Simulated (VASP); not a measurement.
# LiSc (CsCl type) in VASP: a series of runs

Runs on LiSc (CsCl type). Level: PBE. Tasks: single point, relaxation of cell and atoms.

Program: VASP 6.6.1. These are calculated values, not measurements. Logs are shortened: lines on timing, memory, paths and dates and some standing lists are left out, and cuts for length are marked.

### 1 The cell of the first run

The structure is cubic, space group Pm-3m (No. 221). The conventional cell has a = 3.487 Å, b = 3.487 Å, c = 3.487 Å, α = 90.00°, β = 90.00°, γ = 90.00°. Li (site symmetry m-3m) has 8 Sc at 3.02 Å and 6 Li at 3.49 Å within 4.0 Å. Sc (site symmetry m-3m) has 8 Li at 3.02 Å and 6 Sc at 3.49 Å within 4.0 Å.

### 2 Single point, PBE

File INCAR:

```
SYSTEM = LiSc
  PREC = Accurate
  ENCUT = 520
  EDIFF = 1E-7
  ISMEAR = -1
  SIGMA = 0.05
  LREAL = .FALSE.
  LASPH = .TRUE.
  NELM = 80
  ALGO = Normal
  ISIF = 2
  LWAVE = .FALSE.
  LCHARG = .TRUE.
  GGA = PE
  LELF = .TRUE.
  LVHAR = .TRUE.
  NBANDS = 14
```

File KPOINTS:

```
Automatic mesh
0
G
  11 11 11
  0 0 0
```

File POSCAR:

```
LiSc
1.0
    3.4865174366      0.0000000000      0.0000000000
    0.0000000000      3.4865174366      0.0000000000
    0.0000000000      0.0000000000      3.4865174366
Li Sc
1 1
Direct
    0.0000000000      0.0000000000      0.0000000000
    0.5000000000      0.5000000000      0.5000000000
```

Potentials or basis: VASP PAW PBE potentials, release 64 (Li_sv, Sc_sv).

The run is started by

```
$ cat potpaw_PBE.64/Li_sv/POTCAR potpaw_PBE.64/Sc_sv/POTCAR > POTCAR
$ mpirun -np 1 vasp_std > vasp.out
```

OUTCAR:

```text
SYSTEM = LiSc
   PREC = Accurate
   ENCUT = 520
   EDIFF = 1E-7
   ISMEAR = -1
   LREAL = .FALSE.
   LASPH = .TRUE.
   NELM = 80
   ISIF = 2
   GGA = PE

 ion  position               nearest neighbor table
   1  0.000  0.000  0.000-
   2  0.500  0.500  0.500-

  LATTYP: Found a simple cubic cell.
 ALAT       =     3.4865174366

  Lattice vectors:

 A1 = (   3.4865174366,   0.0000000000,   0.0000000000)
 A2 = (   0.0000000000,   3.4865174366,   0.0000000000)
 A3 = (   0.0000000000,   0.0000000000,   3.4865174366)

Analysis of symmetry for initial positions (statically):
=====================================================================
 Subroutine PRICEL returns:
 Original cell was already a primitive cell.

 Routine SETGRP: Setting up the symmetry group for a
 simple cubic supercell.

 Subroutine GETGRP returns: Found 48 space group operations
 (whereof 48 operations were pure point group operations)
 out of a pool of 48 trial point group operations.

The static configuration has the point symmetry O_h .

Analysis of symmetry for dynamics (positions and initial velocities):
=====================================================================
 Subroutine PRICEL returns:
 Original cell was already a primitive cell.

 Routine SETGRP: Setting up the symmetry group for a
 simple cubic supercell.

 Subroutine GETGRP returns: Found 48 space group operations
 (whereof 48 operations were pure point group operations)
 out of a pool of 48 trial point group operations.

The dynamic configuration has the point symmetry O_h .

 Subroutine INISYM returns: Found 48 space group operations
 (whereof 48 operations are pure point group operations),
 and found     1 'primitive' translations

----------------------------------------------------------------------------------------

                                     Primitive cell

  volume of cell :      42.3814

  direct lattice vectors                    reciprocal lattice vectors
     3.486517437  0.000000000  0.000000000     0.286819159  0.000000000  0.000000000
     0.000000000  3.486517437  0.000000000     0.000000000  0.286819159  0.000000000
     0.000000000  0.000000000  3.486517437     0.000000000  0.000000000  0.286819159

  length of vectors
     3.486517437  3.486517437  3.486517437     0.286819159  0.286819159  0.286819159

  position of ions in fractional coordinates (direct lattice)
     0.000000000  0.000000000  0.000000000
     0.500000000  0.500000000  0.500000000

  ion indices of the primitive-cell ions
   primitive index   ion index
                 1           1
                 2           2

----------------------------------------------------------------------------------------

 KPOINTS: Automatic mesh

Automatic generation of k-mesh.
 Grid dimensions read from file:
 generate k-points for:   11   11   11

 Generating k-lattice:

  Cartesian coordinates                     Fractional coordinates (reciprocal lattice)
     0.026074469  0.000000000  0.000000000     0.090909091  0.000000000  0.000000000
     0.000000000  0.026074469  0.000000000     0.000000000  0.090909091  0.000000000
     0.000000000  0.000000000  0.026074469     0.000000000  0.000000000  0.090909091

  Length of vectors
     0.026074469  0.026074469  0.026074469

  Shift w.r.t. Gamma in fractional coordinates (k-lattice)
     0.000000000  0.000000000  0.000000000

 Subroutine IBZKPT returns following result:
 ===========================================

 Found     56 irreducible k-points:

 Following reciprocal coordinates:
            Coordinates               Weight
  0.000000  0.000000  0.000000      1.000000
  0.090909  0.000000  0.000000      6.000000
  0.181818  0.000000  0.000000      6.000000
  0.272727  0.000000  0.000000      6.000000
  0.363636  0.000000  0.000000      6.000000
  0.454545  0.000000  0.000000      6.000000
[... 16 lines left out ...]
  0.181818  0.090909  0.090909     24.000000
  0.272727  0.090909  0.090909     24.000000
 [... further k-points ...]
   k-points           NKPTS =     56   k-points in BZ     NKDIM =     56   number of bands    NBANDS=     14
   number of dos      NEDOS =    301   number of ions     NIONS =      2
   total plane-waves  NPLWV =  21952
   dimension x,y,z NGX =    28 NGY =   28 NGZ =   28
   dimension x,y,z NGXF=    56 NGYF=   56 NGZF=   56
   ions per type =               1   1
   NGX,Y,Z   is equivalent  to a cutoff of  13.35, 13.35, 13.35 a.u.
   NGXF,Y,Z  is equivalent  to a cutoff of  26.70, 26.70, 26.70 a.u.
 SYSTEM =  LiSc
   PREC   = accura    normal or accurate (medium, high low for compatibility)
   ISTART =      0    job   : 0-new  1-cont  2-samecut
   ICHARG =      2    charge: 1-file 2-atom 10-const
   ISPIN  =      1    spin polarized calculation?
   LNONCOLLINEAR =      F non collinear calculations
   LSORBIT =      F    spin-orbit coupling
   LASPH  =      T    aspherical Exc in radial PAW
[... 68 lines left out ...]
     10       4.9977      0.00000
     11       4.9977      0.00000
     12       8.4819      0.00000
     13       8.4819      0.00000
     14       8.4819      0.00000

 k-point     2 :       0.0909    0.0000    0.0000
  band No.  band energies     occupation
      1     -47.4967      2.00000
      2     -42.6961      2.00000
      3     -26.0600      2.00000
      4     -26.0507      2.00000
      5     -26.0507      2.00000
      6      -1.9257      2.00000
      7       2.5155      0.96367
      8       2.5486      0.64762
      9       4.8751      0.00000
     10       4.8751      0.00000
     11       5.0052      0.00000
     12       8.0645      0.00000
     13       8.7014      0.00000
     14       8.7014      0.00000

 k-point     3 :       0.1818    0.0000    0.0000
  band No.  band energies     occupation
      1     -47.4949      2.00000
      2     -42.6958      2.00000
      3     -26.0828      2.00000
      4     -26.0487      2.00000
      5     -26.0487      2.00000
      6      -1.6365      2.00000
      7       2.4782      1.32446
      8       2.6383      0.14765
      9       4.5916      0.00000
     10       4.5916      0.00000
     11       5.0251      0.00000
     12       7.2421      0.00000
     13       9.2800      0.00000
     14       9.2800      0.00000

 k-point     4 :       0.2727    0.0000    0.0000
  band No.  band energies     occupation
      1     -47.4925      2.00000
      2     -42.6955      2.00000
      3     -26.1126      2.00000
      4     -26.0461      2.00000
      5     -26.0461      2.00000
      6      -1.1878      2.00000
      7       2.3103      1.96506
      8       2.7615      0.01346
      9       4.2849      0.00000
     10       4.2849      0.00000
     11       5.0515      0.00000
     12       6.5180      0.00000
     13      10.0921      0.00000
     14      10.0921      0.00000

 k-point     5 :       0.3636    0.0000    0.0000
  band No.  band energies     occupation
      1     -47.4903      2.00000
      2     -42.6953      2.00000
      3     -26.1399      2.00000
      4     -26.0437      2.00000
      5     -26.0437      2.00000
      6      -0.6411      2.00000
      7       1.9447      1.99998
      8       2.8813      0.00123
      9       4.0440      0.00000
     10       4.0440      0.00000
     11       5.0759      0.00000
[... 276 lines left out ...]
 k-point    22 :       0.0909    0.0909    0.0909
  band No.  band energies     occupation
      1     -47.4954      2.00000
      2     -42.6959      2.00000
      3     -26.0589      2.00000
      4     -26.0583      2.00000
      5     -26.0583      2.00000
      6      -1.7262      2.00000
      7       2.5701      0.47558
      8       2.5701      0.47558
      9       4.6812      0.00000
     10       4.8045      0.00000
     11       4.8045      0.00000
     12       8.2749      0.00000
     13       8.2749      0.00000
     14       8.8458      0.00000

 k-point    23 :       0.1818    0.0909    0.0909
  band No.  band energies     occupation
      1     -47.4935      2.00000
      2     -42.6956      2.00000
      3     -26.0813      2.00000
      4     -26.0567      2.00000
      5     -26.0562      2.00000
      6      -1.4365      2.00000
      7       2.5492      0.64276
      8       2.6640      0.09101
      9       4.4391      0.00000
     10       4.4985      0.00000
     11       4.8246      0.00000
     12       7.4697      0.00000
     13       8.7996      0.00000
     14       9.2736      0.00000

 k-point    24 :       0.2727    0.0909    0.0909
  band No.  band energies     occupation
      1     -47.4912      2.00000
      2     -42.6953      2.00000
      3     -26.1110      2.00000
      4     -26.0541      2.00000
      5     -26.0536      2.00000
      6      -0.9864      2.00000
      7       2.3871      1.84756
      8       2.7988      0.00642
      9       4.1622      0.00000
     10       4.2033      0.00000
     11       4.8655      0.00000
     12       6.6934      0.00000
     13       9.4878      0.00000
     14       9.9414      0.00000

 [... further k-points ...]

------------------------ aborting loop because EDIFF is reached ----------------------------------------

  FORCE on cell =-STRESS in cart. coord.  units (eV):
  Direction    XX          YY          ZZ          XY          YZ          ZX
  --------------------------------------------------------------------------------------
  -------------------------------------------------------------------------------------
  Total       -0.0068802     -0.0068802     -0.0068802      0.0000000      0.0000000      0.0000000
  in kB       -0.2600993     -0.2600993     -0.2600993      0.0000000      0.0000000      0.0000000
  external PRESSURE =      -0.2600993 kB  Pullay stress =       0.0000000 kB

 VOLUME and BASIS-vectors are now :
 -----------------------------------------------------------------------------
  energy-cutoff  :      520.00
  volume of cell :       42.38
      direct lattice vectors                 reciprocal lattice vectors
     3.486517437  0.000000000  0.000000000     0.286819159  0.000000000  0.000000000
     0.000000000  3.486517437  0.000000000     0.000000000  0.286819159  0.000000000
     0.000000000  0.000000000  3.486517437     0.000000000  0.000000000  0.286819159

 POSITION                                       TOTAL-FORCE (eV/Angst)
 -----------------------------------------------------------------------------------
      0.00000      0.00000      0.00000         0.000000      0.000000      0.000000
      1.74326      1.74326      1.74326         0.000000      0.000000      0.000000
 -----------------------------------------------------------------------------------
    total drift:                                0.000000      0.000000      0.000000

  FREE ENERGIE OF THE ION-ELECTRON SYSTEM (eV)
  ---------------------------------------------------
  free  energy   TOTEN  =        -7.7536775056 eV

  energy  without entropy=       -7.7313059536  energy(sigma->0) =       -7.74249173
```

It took 20 s on 1 thread of Intel Xeon Platinum 8488C (Sapphire Rapids), shared host; peak memory 0.17 GiB.

Results:

```
Free energy            : -7.7537 eV
Band gap on the k mesh : zero (bands 7 and 8 overlap by 0.86 eV)
```

Levels at points of the mesh, in eV from the Fermi level:
```csv
k point,band 4,band 5,band 6,band 7,band 8,band 9,band 10,band 11
"(0.00, 0.00, 0.00)",-28.56,-28.56,-4.54,0.00,0.00,2.49,2.49,2.49
```

Caveat: the cutoff is under 1.25 times the usual one of these potentials, so pressure, stress and relaxed cells hold a basis-set (Pulay) error.

### 3 Single point, PBE

File INCAR:

```
PREC = Accurate
ENCUT = 520
EDIFF = 1E-7
ISMEAR = -1
SIGMA = 0.05
LREAL = False
LASPH = True
NELM = 60
ALGO = Normal
ISIF = 2
LWAVE = False
LCHARG = False
GGA = PE
NBANDS = 14
```

File KPOINTS:

```
regular mesh
0
Gamma
  11 11 11
```

POSCAR is that of step 2.

Potentials or basis: VASP PAW PBE potentials, release 64 (Li_sv, Sc_sv).

The run is started by

```
$ cat potpaw_PBE.64/Li_sv/POTCAR potpaw_PBE.64/Sc_sv/POTCAR > POTCAR
$ mpirun -np 1 vasp_std > vasp.out
```

Run time: 19 s. Hardware: 1 thread of Intel Xeon Platinum 8488C (Sapphire Rapids), shared host; peak memory 0.17 GiB.

Results (log left out):

- Free energy: -7.7537 eV
- Band gap on the k mesh: zero (bands 7 and 8 overlap by 0.86 eV)

Levels at points of the mesh, in eV from the Fermi level:
| k point | band 4 | band 5 | band 6 | band 7 | band 8 | band 9 | band 10 | band 11 |
| --- | --- | --- | --- | --- | --- | --- | --- | --- |
| (0.00, 0.00, 0.00) | -28.56 | -28.56 | -4.54 | 0.00 | 0.00 | 2.49 | 2.49 | 2.49 |

Caveat: the cutoff is under 1.25 times the usual one of these potentials, so pressure, stress and relaxed cells hold a basis-set (Pulay) error.

### 4 Single point, PBE (atom 1 (Li) moved by [0.12, 0.0, 0.0] A)

File INCAR:

```
PREC     = Accurate       # precision mode
ENCUT    = 520            # plane-wave cutoff, eV
EDIFF    = 1E-7           # SCF threshold, eV
ISMEAR   = -1             # smearing method
SIGMA    = 0.05           # smearing width, eV
LREAL    = F              # projectors in reciprocal space
LASPH    = T              # aspherical terms in the spheres
NELM     = 100            # most SCF steps
ALGO     = Normal         # electronic algorithm
ISIF     = 2              # what is computed and relaxed
LWAVE    = F              # write WAVECAR
LCHARG   = T              # write CHGCAR
GGA      = PE             # functional
LELF     = T              # ELF
LVHAR    = T            
NBANDS   = 14             # bands
```

File KPOINTS:

```
Automatic mesh
0
Gamma
  11 11 11
```

POSCAR: that of step 3 with these lines changed.

```diff
@@ -8,3 +8,3 @@
 Direct
-    0.0000000000      0.0000000000      0.0000000000
+    0.0344182991      0.0000000000      0.0000000000
     0.5000000000      0.5000000000      0.5000000000
```

The run is started by

```
$ cat potpaw_PBE.64/Li_sv/POTCAR potpaw_PBE.64/Sc_sv/POTCAR > POTCAR
$ mpirun -np 1 vasp_std > vasp.out
```

Wall time 42 s (1 thread of Intel Xeon Platinum 8488C (Sapphire Rapids), shared host); peak memory 0.21 GiB.

Results (log left out):

```yaml
Free_energy: -7.7335 eV
Largest_force: 0.335 eV/Å
Band_gap_on_the_k_mesh: zero (bands 7 and 8 overlap by 0.85 eV)
```

Forces in eV/Å, atoms in the order of the input:
```
Li  -0.335  0.000  0.000
Sc   0.335  0.000  0.000
```

Levels at points of the mesh, in eV from the Fermi level:
| k point | band 5 | band 6 | band 7 | band 8 | band 9 | band 10 |
| --- | --- | --- | --- | --- | --- | --- |
| (0.00, 0.00, 0.00) | -28.56 | -4.53 | 0.00 | 0.00 | 2.49 | 2.49 |

Caveat: the cell differs from its parent crystal (atom 1 (Li) moved by [0.12, 0.0, 0.0] A); the cutoff is under 1.25 times the usual one of these potentials, so pressure, stress and relaxed cells hold a basis-set (Pulay) error.

### 5 Relaxation of cell and atoms, PBE

This run uses another cell than the first one, of 18.82 Å³/atom.

File INCAR:

```
SYSTEM = LiSc
PREC = Accurate
ENCUT = 600
EDIFF = 1E-6
ISMEAR = -1
SIGMA = 0.05
LREAL = .FALSE.
LASPH = .TRUE.
NELM = 100
ALGO = Normal
ISIF = 3
LWAVE = .FALSE.
LCHARG = .FALSE.
GGA = PE
IBRION = 2
NSW = 100
EDIFFG = -0.005
```

File KPOINTS:

```
Automatic mesh
0
G
  11 11 11
  0 0 0
```

File POSCAR:

```
LiSc
1.0
    3.3512102553      0.0000000000      0.0000000000
    0.0000000000      3.3512102553      0.0000000000
    0.0000000000      0.0000000000      3.3512102553
Li Sc
1 1
Direct
    0.0000000000      0.0000000000      0.0000000000
    0.5000000000      0.5000000000      0.5000000000
```

The run is started by

```
$ cat potpaw_PBE.64/Li_sv/POTCAR potpaw_PBE.64/Sc_sv/POTCAR > POTCAR
$ mpirun -np 1 vasp_std > vasp.out
```

Run time: 45 s. Hardware: 1 thread of Intel Xeon Platinum 8488C (Sapphire Rapids), shared host; peak memory 0.18 GiB.

The run converged. Its results:

| Quantity | Value |
| --- | --- |
| Free energy | -7.7516 eV |
| Relaxed volume | 21.21 Å³/atom |
| Relaxed cell | a = 3.488 Å, b = 3.488 Å, c = 3.488 Å, α = 90.00°, β = 90.00°, γ = 90.00° |
| Space group after relaxing (to 0.1 Å) | Pm-3m (No. 221) |
| Energy gained by relaxing | 35.9 meV/atom |
| Ionic steps | 4 |
| Pressure after relaxing | 0.0 GPa |
| Band gap on the k mesh | zero (bands 7 and 8 overlap by 0.86 eV) |

Step by step:
| step | energy change (eV) | largest force (eV/Å) | pressure (GPa) | volume (Å³) |
| --- | --- | --- | --- | --- |
| 1 | 0.0000 | 0.0000 | 5.27 | 37.64 |
| 2 | -0.0673 | 0.0000 | 1.04 | 41.11 |
| 3 | -0.0717 | 0.0000 | 0.25 | 42.10 |
| 4 | -0.0719 | 0.0000 | -0.01 | 42.43 |

Final structure:
```yaml
crystal:
  lattice:
    - [3.48775, 0.00000, 0.00000]
    - [0.00000, 3.48775, 0.00000]
    - [0.00000, 0.00000, 3.48775]
  atoms:
    - { symbol: Li, position: [0.00000, 0.00000, 0.00000] }
    - { symbol: Sc, position: [0.50000, 0.50000, 0.50000] }
```

Levels at points of the mesh, in eV from the Fermi level:
```csv
k point,band 4,band 5,band 6,band 7,band 8,band 9,band 10,band 11
"(0.00, 0.00, 0.00)",-28.57,-28.57,-4.54,0.00,0.00,2.48,2.48,2.48
```

Caveat: the cutoff is under 1.25 times the usual one of these potentials, so pressure, stress and relaxed cells hold a basis-set (Pulay) error.

### 6 Summary

| task | cell | cutoff (eV) | gap on the mesh (eV) |
| --- | --- | --- | --- |
| single point | a = 3.487 Å, 2 atoms, atomic positions A | 520 | none |
| single point | a = 3.487 Å, 2 atoms, atomic positions B | 520 | none |
| relaxation of cell and atoms | relaxed from a = 3.351 Å, 2 atoms, atomic positions A | 600 | none |

Alike in all rows: level PBE; potentials or basis VASP PAW PBE potentials, release 64 (Li_sv, Sc_sv); no spin polarisation; k mesh 11 × 11 × 11; smearing fermi-dirac 0.05 eV.

Caveats: the cutoff is under 1.25 times the usual one of these potentials, so pressure, stress and relaxed cells hold a basis-set (Pulay) error.

Total energies depend on the potentials used, so only differences within one code and one set of settings carry meaning.
